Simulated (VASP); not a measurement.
Ti4H3: single point with PBE

Crystal: Ti4H3.

```
CELL_PARAMETERS angstrom
4.71188 0.00000 0.00000
-2.35594 4.08061 0.00000
0.00000 0.00000 4.26584
ATOMIC_POSITIONS crystal
Ti 0.33333 0.66667 0.00000
Ti 0.66667 0.33333 0.00000
Ti 0.00000 0.00000 0.00000
Ti 0.00000 0.00000 0.50000
H 0.50000 0.00000 0.00000
H 0.00000 0.50000 0.00000
H 0.50000 0.50000 0.00000
```

The cell was built from a structure type or drawn by symmetry, and may not be a known phase.

* Program: VASP 6.6.1
* Task: single point
* Functional: PBE
* Potentials or basis: VASP PAW PBE potentials, release 64 (Ti_sv, H)
* Cutoff: 520 eV
* k mesh: 6 × 6 × 4
* Occupations: gaussian, width 0.1 eV
* Spin: no spin polarisation
* Dipole correction: no
* Further INCAR settings: ALGO = Normal; EDIFF = 1e-07; NBANDS = 34

- Pressure: 48.1 GPa
- Band gap on the k mesh: zero (an odd number of electrons rules out a gap without spin polarisation)

Stress tensor (GPa, compression positive):
```
65.36  0.00  0.00
 0.00 65.36  0.00
 0.00  0.00 13.67
```

Levels at points of the mesh, in eV from the Fermi level:
| k point | band 21 | band 22 | band 23 | band 24 | band 25 | band 26 | band 27 | band 28 | band 29 | band 30 |
| --- | --- | --- | --- | --- | --- | --- | --- | --- | --- | --- |
| (0.00, 0.00, 0.00) | -1.62 | -1.62 | -1.29 | -0.48 | -0.48 | 0.24 | 0.24 | 0.50 | 0.50 | 1.89 |
| (0.50, 0.00, 0.00) | -2.10 | -1.88 | -1.37 | -0.76 | -0.52 | -0.15 | 0.23 | 0.94 | 1.40 | 1.92 |
| (0.00, 0.00, 0.50) | -0.92 | -0.92 | -0.62 | -0.62 | 0.10 | 0.10 | 1.03 | 1.09 | 1.09 | 2.16 |
| (0.50, 0.00, 0.50) | -1.65 | -1.50 | -1.35 | -0.14 | -0.05 | 0.49 | 1.07 | 1.30 | 2.21 | 2.28 |

Run time: 71 s on 1 thread of Intel(R) Xeon(R) Platinum 8488C (Sapphire Rapids), on a shared host, peak memory 0.2 GiB.

Caveat: the k points lie up to 0.37 Å⁻¹ apart, too coarse for converged energies and pressures of a metal.
